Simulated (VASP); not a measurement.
# Mo (Im-3m) in VASP: single point with r2SCAN

Aim: the single point of Mo with r2SCAN.

Everything below comes from runs of VASP 6.6.1. Logs are shortened: lines on timing, memory, paths and dates and some standing lists are left out, and cuts for length are marked.

## Step 1: The cell of the first run

The structure is cubic, space group Im-3m (No. 229). The conventional cell has a = 3.151 Å, b = 3.151 Å, c = 3.151 Å, α = 90.00°, β = 90.00°, γ = 90.00°. Mo (site symmetry m-3m) has 14 Mo at 2.73 to 3.15 Å within 3.6 Å.

## Step 2: Single point, r2SCAN

The input, POSCAR:

```
Mo
1.0
   -1.5753464904      1.5753464904      1.5753464904
    1.5753464904     -1.5753464904      1.5753464904
    1.5753464904      1.5753464904     -1.5753464904
Mo
1
Direct
    0.0000000000      0.0000000000      0.0000000000
```

The input, INCAR.step1:

```
SYSTEM = Mo
ALGO = Normal
EDIFF = 1E-5
ENCUT = 550
GGA = PE
GGA_COMPAT = .False.
ISMEAR = 0
LASPH = .True.
LCHARG = .False.
LREAL = .False.
LWAVE = .True.
NBANDS = 13
NELM = 120
PREC = Accurate
SIGMA = 0.1
```

The input, INCAR.step2:

```
SYSTEM = Mo
ALGO = Normal
EDIFF = 1E-6
ENCUT = 550
GGA_COMPAT = .False.
ISIF = 2
ISMEAR = 0
ISTART = 1
LASPH = .True.
LCHARG = .False.
LMIXTAU = .True.
LREAL = .False.
LWAVE = .False.
METAGGA = R2SCAN
NBANDS = 13
NELM = 120
PREC = Accurate
SIGMA = 0.1
```

The input, KPOINTS:

```
k-points
0
Gamma
  18 18 18
  0 0 0
```

Potentials or basis: VASP PAW PBE potentials, release 64 (Mo_sv).

The run is started by

```console
> cat potpaw_PBE.64/Mo_sv/POTCAR > POTCAR
> cp INCAR.step1 INCAR
> mpirun -np 1 vasp_std > vasp.out
> cp INCAR.step2 INCAR
> mpirun -np 1 vasp_std > vasp.out
```

OUTCAR:

```text
SYSTEM = Mo
   EDIFF = 1E-6
   ENCUT = 550
   ISIF = 2
   ISMEAR = 0
   ISTART = 1
   LASPH = .True.
   LREAL = .False.
   METAGGA = R2SCAN
   NELM = 120
   PREC = Accurate

 ion  position               nearest neighbor table
   1  0.000  0.000  0.000-

  LATTYP: Found a body centered cubic cell.
 ALAT       =     3.1506929808

  Lattice vectors:

 A1 = (  -1.5753464904,   1.5753464904,   1.5753464904)
 A2 = (   1.5753464904,  -1.5753464904,   1.5753464904)
 A3 = (   1.5753464904,   1.5753464904,  -1.5753464904)

Analysis of symmetry for initial positions (statically):
=====================================================================
 Subroutine PRICEL returns:
 Original cell was already a primitive cell.

 Routine SETGRP: Setting up the symmetry group for a
 body centered cubic supercell.

 Subroutine GETGRP returns: Found 48 space group operations
 (whereof 48 operations were pure point group operations)
 out of a pool of 48 trial point group operations.

The static configuration has the point symmetry O_h .

Analysis of symmetry for dynamics (positions and initial velocities):
=====================================================================
 Subroutine PRICEL returns:
 Original cell was already a primitive cell.

 Routine SETGRP: Setting up the symmetry group for a
 body centered cubic supercell.

 Subroutine GETGRP returns: Found 48 space group operations
 (whereof 48 operations were pure point group operations)
 out of a pool of 48 trial point group operations.

The dynamic configuration has the point symmetry O_h .

 Subroutine INISYM returns: Found 48 space group operations
 (whereof 48 operations are pure point group operations),
 and found     1 'primitive' translations

----------------------------------------------------------------------------------------

                                     Primitive cell

  volume of cell :      15.6383

  direct lattice vectors                    reciprocal lattice vectors
    -1.575346490  1.575346490  1.575346490     0.000000000  0.317390493  0.317390493
     1.575346490 -1.575346490  1.575346490     0.317390493  0.000000000  0.317390493
     1.575346490  1.575346490 -1.575346490     0.317390493  0.317390493  0.000000000

  length of vectors
     2.728580161  2.728580161  2.728580161     0.448857940  0.448857940  0.448857940

  position of ions in fractional coordinates (direct lattice)
     0.000000000  0.000000000  0.000000000

  ion indices of the primitive-cell ions
   primitive index   ion index
                 1           1

----------------------------------------------------------------------------------------

 KPOINTS: k-points

Automatic generation of k-mesh.
 Grid dimensions read from file:
 generate k-points for:   18   18   18

 Generating k-lattice:

  Cartesian coordinates                     Fractional coordinates (reciprocal lattice)
     0.000000000  0.017632805  0.017632805     0.055555556  0.000000000  0.000000000
     0.017632805  0.000000000  0.017632805     0.000000000  0.055555556  0.000000000
     0.017632805  0.017632805  0.000000000     0.000000000  0.000000000  0.055555556

  Length of vectors
     0.024936552  0.024936552  0.024936552

  Shift w.r.t. Gamma in fractional coordinates (k-lattice)
     0.000000000  0.000000000  0.000000000

 Subroutine IBZKPT returns following result:
 ===========================================

 Found    195 irreducible k-points:

 Following reciprocal coordinates:
            Coordinates               Weight
  0.000000  0.000000  0.000000      1.000000
  0.055556  0.000000  0.000000     12.000000
  0.111111  0.000000  0.000000     12.000000
  0.166667  0.000000  0.000000     12.000000
  0.222222  0.000000  0.000000     12.000000
  0.277778  0.000000  0.000000     12.000000
[... 16 lines left out ...]
  0.333333  0.111111  0.000000     48.000000
  0.388889  0.111111  0.000000     48.000000
 [... further k-points ...]
   k-points           NKPTS =    195   k-points in BZ     NKDIM =    195   number of bands    NBANDS=     13
   number of dos      NEDOS =    301   number of ions     NIONS =      1
   total plane-waves  NPLWV =  13824
   dimension x,y,z NGX =    24 NGY =   24 NGZ =   24
   dimension x,y,z NGXF=    48 NGYF=   48 NGZF=   48
   ions per type =               1
   NGX,Y,Z   is equivalent  to a cutoff of  14.62, 14.62, 14.62 a.u.
   NGXF,Y,Z  is equivalent  to a cutoff of  29.25, 29.25, 29.25 a.u.
 SYSTEM =  Mo
   PREC   = accura    normal or accurate (medium, high low for compatibility)
   ISTART =      1    job   : 0-new  1-cont  2-samecut
   ICHARG =      0    charge: 1-file 2-atom 10-const
   ISPIN  =      1    spin polarized calculation?
   LNONCOLLINEAR =      F non collinear calculations
   LSORBIT =      F    spin-orbit coupling
   LASPH  =      T    aspherical Exc in radial PAW
   ENCUT  =  550.0 eV  40.42 Ry    6.36 a.u.   5.22  5.22  5.22*2*pi/ulx,y,z
   NELM   =    120;   NELMIN=  2; NELMDL=  0     # of ELM steps
   EDIFF  = 0.1E-05   stopping-criterion for ELM
   LREAL  =      F    real-space projection
   EDIFFG = 0.1E-04   stopping-criterion for IOM
   NSW    =      0    number of steps for IOM
   IBRION =     -1    ionic relax: 0-MD 1-quasi-New 2-CG
   NFREE  =      0    steps in history (QN), initial steepest desc. (CG)
   ISIF   =      2    stress and relaxation
   ISYM   =      2    0-nonsym 1-usesym 2-fastsym
   POTIM  = 0.5000    time-step for ionic-motion
   TEBEG  =    0.0;   TEEND  =   0.0 temperature during run
   PSTRESS=    0.0 pullay stress
   NELECT =      14.0000    total number of electrons
   NUPDOWN=      -1.0000    fix difference up-down
   EMIN   =  10.00;   EMAX   =-10.00  energy-range for DOS
   EFERMI =   0.00;   METHOD = LEGACY
   ISMEAR =     0;   SIGMA  =   0.10  broadening in eV -4-tet -1-fermi 0-gaus
   EFERMI_NEDOS =   21; number of points for ismear=-14 and -15
   IALGO  =     38    algorithm
   IMIX   =      4    mixing-type and parameters
     AMIX     =   0.40;   BMIX     =  1.00
     AMIX_MAG =   1.60;   BMIX_MAG =  1.00
  volume/ion in A,a.u.               =      15.64       105.53
  Fermi-wavevector in a.u.,A,eV,Ry     =   1.577810  2.981629 33.871500  2.489485
  Thomas-Fermi vector in A             =   2.678436
   LORBIT       =      0    0 simple, 1 ext, 2 COOP (PROOUT), +10 PAW based schemes
   METAGGA = R2SCAN    functional components
   LHFCALC =     F    Hartree Fock is set to
   AEXX    =    0.0000 exact exchange contribution
   IVDW    =     0    specifies the selected vdW correction
   LEPSILON=     F    determine dielectric tensor
   LRPA    =     F    only Hartree local field effects (RPA)
 non-spin polarized calculation
 Gauss-broadening in eV      SIGMA  =   0.10
  energy-cutoff  :      550.00
  volume of cell :       15.64
 maximum number of plane-waves:       470
 NGX is ok and might be reduce to    24

 number of electron      14.0000002 magnetization

 Free energy of the ion-electron system (eV)
  ---------------------------------------------------
  ext. energy  EPLUGINS =         0.00000000
  ---------------------------------------------------
  free energy    TOTEN  =       -26.07672652 eV

  energy without entropy =      -26.07390578  energy(sigma->0) =      -26.07531615

 E-fermi :  12.5552     XC(G=0): -14.6344

 val. band max:       12.5489553291   @ k =  -0.3889   0.4444   0.2778
 cond. band min:      12.5897224814   @ k =   0.3889   0.1111   0.0556
 fundamental gap:      0.0407671523
 Fermi energy:        12.5552323992

 k-point     1 :       0.0000    0.0000    0.0000
  band No.  band energies     occupation
      1     -50.6822      2.00000
      2     -23.1548      2.00000
      3     -23.1548      2.00000
      4     -23.1548      2.00000
      5       4.8812      2.00000
      6      11.1204      2.00000
      7      11.1204      2.00000
      8      11.1204      2.00000
      9      14.4542      0.00000
     10      14.4542      0.00000
     11      28.0371      0.00000
     12      28.0371      0.00000
     13      28.0371      0.00000

 k-point     2 :       0.0556    0.0000    0.0000
  band No.  band energies     occupation
      1     -50.6736      2.00000
      2     -23.2036      2.00000
      3     -23.1697      2.00000
      4     -23.1552      2.00000
      5       5.0254      2.00000
      6      11.0380      2.00000
      7      11.1063      2.00000
      8      11.2545      2.00000
      9      14.3295      0.00000
     10      14.4550      0.00000
     11      28.1452      0.00000
     12      28.2795      0.00000
     13      28.3186      0.00000

 k-point     3 :       0.1111    0.0000    0.0000
  band No.  band energies     occupation
      1     -50.6487      2.00000
      2     -23.3425      2.00000
      3     -23.2124      2.00000
      4     -23.1562      2.00000
      5       5.4373      2.00000
      6      10.8091      2.00000
      7      11.0466      2.00000
      8      11.6510      2.00000
      9      14.0530      0.00000
     10      14.4634      0.00000
     11      28.4028      0.00000
     12      28.9855      0.00000
     13      29.0136      0.00000
[... 305 lines left out ...]
 k-point    23 :       0.3333    0.1111    0.0000
  band No.  band energies     occupation
      1     -50.4140      2.00000
      2     -24.4613      2.00000
      3     -23.6236      2.00000
      4     -23.2302      2.00000
      5       7.5199      2.00000
      6       9.2595      2.00000
      7      11.8537      2.00000
      8      14.1462      0.00000
      9      15.2435      0.00000
     10      17.2368      0.00000
     11      25.8337      0.00000
     12      26.6285      0.00000
     13      31.3821      0.00000

 k-point    24 :       0.3889    0.1111    0.0000
  band No.  band energies     occupation
      1     -50.3896      2.00000
      2     -24.5656      2.00000
      3     -23.6733      2.00000
      4     -23.2323      2.00000
      5       7.3810      2.00000
      6       9.1240      2.00000
      7      12.5157      1.42356
      8      14.2844      0.00000
      9      15.4772      0.00000
     10      18.1408      0.00000
     11      24.8607      0.00000
     12      25.9186      0.00000
     13      30.4262      0.00000

 [... further k-points ...]

------------------------ aborting loop because EDIFF is reached ----------------------------------------

  FORCE on cell =-STRESS in cart. coord.  units (eV):
  Direction    XX          YY          ZZ          XY          YZ          ZX
  --------------------------------------------------------------------------------------
  -------------------------------------------------------------------------------------
  Total        0.1016241      0.1016241      0.1016241      0.0000000     -0.0000000      0.0000000
  in kB       10.4116364     10.4116364     10.4116364      0.0000000     -0.0000000      0.0000000
  external PRESSURE =      10.4116364 kB  Pullay stress =       0.0000000 kB

 VOLUME and BASIS-vectors are now :
 -----------------------------------------------------------------------------
  energy-cutoff  :      550.00
  volume of cell :       15.64
      direct lattice vectors                 reciprocal lattice vectors
    -1.575346490  1.575346490  1.575346490     0.000000000  0.317390493  0.317390493
     1.575346490 -1.575346490  1.575346490     0.317390493  0.000000000  0.317390493
     1.575346490  1.575346490 -1.575346490     0.317390493  0.317390493  0.000000000

 POSITION                                       TOTAL-FORCE (eV/Angst)
 -----------------------------------------------------------------------------------
      0.00000      0.00000      0.00000        -0.000000     -0.000000     -0.000000
 -----------------------------------------------------------------------------------
    total drift:                                0.000000      0.000000      0.000000

  FREE ENERGIE OF THE ION-ELECTRON SYSTEM (eV)
  ---------------------------------------------------
  free  energy   TOTEN  =       -26.0767265242 eV

  energy  without entropy=      -26.0739057801  energy(sigma->0) =      -26.07531615
```

It took 4.3 min on 1 thread of AMD EPYC (Zen 3), shared host; peak memory 0.14 GiB.

What came out:

* Free energy: -26.0767 eV
* Pressure: 1.0 GPa
* Band gap on the k mesh: zero (bands 7 and 8 overlap by 5.56 eV)

Caveat: the PAW data sets were made with another functional, which shifts forces and pressure a little.

The gap in the log of VASP goes by the Fermi energy; the results here count the filled bands.